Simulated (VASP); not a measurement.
# BN (P6_3mc) in VASP: a series of runs, part 2 of 2

VASP 6.6.1. Earlier steps stand in the parts before.

## (3) Single point, PBE+D3(BJ)

File INCAR:

```
PREC = Accurate ; ENCUT = 600
EDIFF = 1E-6 ; ISMEAR = 0
SIGMA = 0.02 ; LREAL = False
LASPH = True ; NELM = 120
ALGO = Normal ; ISIF = 2
LWAVE = False ; LCHARG = True
GGA = PE ; IVDW = 12
LELF = True ; LVHAR = True
NBANDS = 16 ; GGA_COMPAT = False
```

File KPOINTS:

```
Automatic mesh
0
Gamma
  12 12 6
```

File POSCAR:

```
BN
1.0
    2.5411688695      0.0000000000      0.0000000000
   -1.2705844347      2.2007167963      0.0000000000
    0.0000000000      0.0000000000      4.2028501446
B N
2 2
Direct
    0.3333333333      0.6666666667      0.0012361221
    0.6666666667      0.3333333333      0.5012361221
    0.3333333333      0.6666666667      0.3757638779
    0.6666666667      0.3333333333      0.8757638779
```

Potentials or basis: VASP PAW PBE potentials, release 64 (B, N).

Run with:

```console
cat potpaw_PBE.64/B/POTCAR potpaw_PBE.64/N/POTCAR > POTCAR
mpirun -np 1 vasp_std > vasp.out
```

OUTCAR:

```text
PREC = Accurate
   ENCUT = 600
   EDIFF = 1E-6
   ISMEAR = 0
   LREAL = False
   LASPH = True
   NELM = 120
   ISIF = 2
   GGA = PE
   IVDW = 12
 IVDW          = 12

 ion  position               nearest neighbor table
   1  0.333  0.667  0.001-   4 1.56   4 1.56   4 1.56   3 1.57
   2  0.667  0.333  0.501-   3 1.56   3 1.56   3 1.56   4 1.57
   3  0.333  0.667  0.376-   2 1.56   2 1.56   2 1.56   1 1.57
   4  0.667  0.333  0.876-   1 1.56   1 1.56   1 1.56   2 1.57

  LATTYP: Found a hexagonal cell.
 ALAT       =     2.5411688695
 C/A-ratio  =     1.6539043096

  Lattice vectors:

 A1 = (   2.5411688695,   0.0000000000,   0.0000000000)
 A2 = (  -1.2705844347,   2.2007167963,   0.0000000000)
 A3 = (   0.0000000000,   0.0000000000,   4.2028501446)

Analysis of symmetry for initial positions (statically):
=====================================================================
 Subroutine PRICEL returns:
 Original cell was already a primitive cell.

 Routine SETGRP: Setting up the symmetry group for a
 hexagonal supercell.

 Subroutine GETGRP returns: Found 12 space group operations
 (whereof  6 operations were pure point group operations)
 out of a pool of 24 trial point group operations.

The static configuration has the point symmetry C_3v.
 The point group associated with its full space group is C_6v.

Analysis of symmetry for dynamics (positions and initial velocities):
=====================================================================
 Subroutine PRICEL returns:
 Original cell was already a primitive cell.

 Routine SETGRP: Setting up the symmetry group for a
 hexagonal supercell.

 Subroutine GETGRP returns: Found 12 space group operations
 (whereof  6 operations were pure point group operations)
 out of a pool of 24 trial point group operations.
[... 123 lines left out ...]
   IALGO  =     38    algorithm
   IMIX   =      4    mixing-type and parameters
     AMIX     =   0.40;   BMIX     =  1.00
     AMIX_MAG =   1.60;   BMIX_MAG =  1.00
  volume/ion in A,a.u.               =       5.88        39.65
  Fermi-wavevector in a.u.,A,eV,Ry     =   1.440128  2.721446 28.218039  2.073967
  Thomas-Fermi vector in A             =   2.558906
   LORBIT       =      0    0 simple, 1 ext, 2 COOP (PROOUT), +10 PAW based schemes
   GGA     = PE    functional components
   LHFCALC =     F    Hartree Fock is set to
   AEXX    =    0.0000 exact exchange contribution
   IVDW    =    12    specifies the selected vdW correction
   LEPSILON=     F    determine dielectric tensor
   LRPA    =     F    only Hartree local field effects (RPA)
 non-spin polarized calculation
 Gauss-broadening in eV      SIGMA  =   0.02
  energy-cutoff  :      600.00
  volume of cell :       23.50
 maximum number of plane-waves:       801
   NGX = 11   NGY = 11   NGZ = 17

 number of electron      16.0000003 magnetization

 Free energy of the ion-electron system (eV)
  ---------------------------------------------------
  ext. energy  EPLUGINS =         0.00000000
  ---------------------------------------------------
  free energy    TOTEN  =       -34.83194118 eV

  energy without entropy =      -34.83194118  energy(sigma->0) =      -34.83194118

 E-fermi :   7.7636     XC(G=0): -12.8387

 val. band max:        7.6260858472   @ k =   0.0000   0.0000   0.0000
 cond. band min:      12.8060072246   @ k =   0.3333   0.3333   0.0000
 fundamental gap:      5.1799213773
 Fermi energy:         7.7635863800

 k-point     1 :       0.0000    0.0000    0.0000
  band No.  band energies     occupation
      1     -12.8428      2.00000
      2      -8.6635      2.00000
      3      -3.3454      2.00000
      4       5.4891      2.00000
      5       5.4891      2.00000
      6       7.3528      2.00000
[... 433 lines left out ...]
      3      -1.2312      2.00000
      4       0.2232      2.00000
      5       1.6313      2.00000
      6       3.3059      2.00000
[... 8 lines left out ...]
     15      23.7186      0.00000
     16      24.0053      0.00000

 [... further k-points ...]

------------------------ aborting loop because EDIFF is reached ----------------------------------------

 Edisp (eV)   -0.84110

 E8    (eV) :    -0.2487

  FORCE on cell =-STRESS in cart. coord.  units (eV):
  Direction    XX          YY          ZZ          XY          YZ          ZX
  --------------------------------------------------------------------------------------
  -------------------------------------------------------------------------------------
  Total       0.03517     0.03517     0.02727     0.00000     0.00000     0.00000
  in kB       2.39743     2.39743     1.85865     0.00000     0.00000     0.00000
  external pressure =        2.22 kB  Pullay stress =        0.00 kB

 VOLUME and BASIS-vectors are now :
 -----------------------------------------------------------------------------
  energy-cutoff  :      600.00
  volume of cell :       23.50
      direct lattice vectors                 reciprocal lattice vectors
     2.541168869  0.000000000  0.000000000     0.393519696  0.227198702  0.000000000
    -1.270584435  2.200716796  0.000000000     0.000000000  0.454397404  0.000000000
     0.000000000  0.000000000  4.202850145     0.000000000  0.000000000  0.237933775

 POSITION                                       TOTAL-FORCE (eV/Angst)
 -----------------------------------------------------------------------------------
     -0.00000      1.46714      0.00520        -0.000000     -0.000000      0.003409
      1.27058      0.73357      2.10662         0.000000      0.000000      0.003409
     -0.00000      1.46714      1.57928        -0.000000      0.000000     -0.003409
      1.27058      0.73357      3.68070         0.000000     -0.000000     -0.003409
 -----------------------------------------------------------------------------------
    total drift:                               -0.000000      0.000000     -0.000529

  FREE ENERGIE OF THE ION-ELECTRON SYSTEM (eV)
  ---------------------------------------------------
  free  energy   TOTEN  =       -35.6730386398 eV

  energy  without entropy=      -35.6730386398  energy(sigma->0) =      -35.67303864
```

OSZICAR:

```text
N       E                     dE             d eps       ncg     rms          rms(c)
DAV:   1     0.506377535309E+02    0.50638E+02   -0.91737E+03  2440   0.110E+03
DAV:   2    -0.339547222412E+02   -0.84592E+02   -0.78561E+02  3536   0.263E+02
DAV:   3    -0.367868576180E+02   -0.28321E+01   -0.28222E+01  2984   0.443E+01
DAV:   4    -0.367942394127E+02   -0.73818E-02   -0.73814E-02  2824   0.254E+00
DAV:   5    -0.367942581633E+02   -0.18751E-04   -0.18751E-04  2856   0.119E-01    0.951E+00
DAV:   6    -0.349998775833E+02    0.17944E+01   -0.22378E+00  3136   0.144E+01    0.450E+00
DAV:   7    -0.348606784018E+02    0.13920E+00   -0.33555E-01  3136   0.475E+00    0.274E+00
DAV:   8    -0.348328909219E+02    0.27787E-01   -0.53271E-02  2800   0.190E+00    0.260E-01
DAV:   9    -0.348316546044E+02    0.12363E-02   -0.19845E-03  2816   0.583E-01    0.137E-01
DAV:  10    -0.348319347719E+02   -0.28017E-03   -0.50471E-04  2896   0.181E-01    0.259E-02
DAV:  11    -0.348319402054E+02   -0.54336E-05   -0.33017E-05  3024   0.582E-02    0.148E-02
DAV:  12    -0.348319411821E+02   -0.97664E-06   -0.58168E-06  2928   0.248E-02
   1 F= -.35673039E+02 E0= -.35673039E+02  d E =-.775401E-25
```

stdout:

```text
POSCAR found type information on POSCAR B N
 POSCAR found :  2 types and       4 ions
 scaLAPACK will be used
 LDA part: xc-table for (Slater+PW92), standard interpolation
 POSCAR, INCAR and KPOINTS ok, starting setup
 FFT: planning ... GRIDC
 FFT: planning ... GRID_SOFT
 FFT: planning ... GRID
 WAVECAR not read
 entering main loop
```

It took 52 s on 1 thread of Intel Xeon 8259CL, shared host; peak memory 0.17 GiB.

What came out:

| Item | Value |
| --- | --- |
| Free energy | -35.6730 eV |
| Pressure | 0.2 GPa |
| Largest force | 0.003 eV/Å |
| Band gap on the k mesh | 5.18 eV (least direct gap 8.31 eV) |
| Dispersion energy per atom | -0.210 eV |

Forces in eV/Å, atoms in the order of the input:
```
B    0.000  0.000  0.003
B    0.000  0.000  0.003
N    0.000  0.000 -0.003
N    0.000  0.000 -0.003
```

## (4) Single point, PBE+D3(BJ)

File INCAR:

```
SYSTEM = BN
ALGO = Normal
EDIFF = 1E-6
ENCUT = 600
GGA = PE
GGA_COMPAT = .FALSE.
ISIF = 2
ISMEAR = 0
IVDW = 12
LASPH = .TRUE.
LCHARG = .FALSE.
LREAL = .FALSE.
LWAVE = .FALSE.
NBANDS = 16
NELM = 120
PREC = Accurate
SIGMA = 0.02
```

File KPOINTS:

```
k-points
0
G
  12 12 6
  0 0 0
```

POSCAR is that of step 3.

Run with:

```console
cat potpaw_PBE.64/B/POTCAR potpaw_PBE.64/N/POTCAR > POTCAR
mpirun -np 1 vasp_std > vasp.out
```

It took 50 s on 1 thread of Intel Xeon 8259CL, shared host; peak memory 0.17 GiB.

It converged, with:

```
Free energy                : -35.6730 eV
Pressure                   : 0.2 GPa
Largest force              : 0.003 eV/Å
Band gap on the k mesh     : 5.18 eV (least direct gap 8.31 eV)
Dispersion energy per atom : -0.210 eV
```

Forces in eV/Å, atoms in the order of the input:
```
B    0.000  0.000  0.003
B    0.000  0.000  0.003
N    0.000  0.000 -0.003
N    0.000  0.000 -0.003
```

Levels at points of the mesh, in eV from the valence-band top:
```csv
k point,band 6,band 7,band 8,band 9,band 10,band 11
"(0.00, 0.00, 0.00)",-0.27,0.00,0.00,8.39,8.39,8.64
"(0.50, 0.00, 0.00)",-5.01,-4.44,-2.12,6.73,7.99,10.64
"(0.00, 0.00, 0.50)",-1.18,-1.18,-1.18,9.55,9.55,9.96
"(0.50, 0.00, 0.50)",-3.79,-3.59,-3.59,6.62,6.62,10.08
```
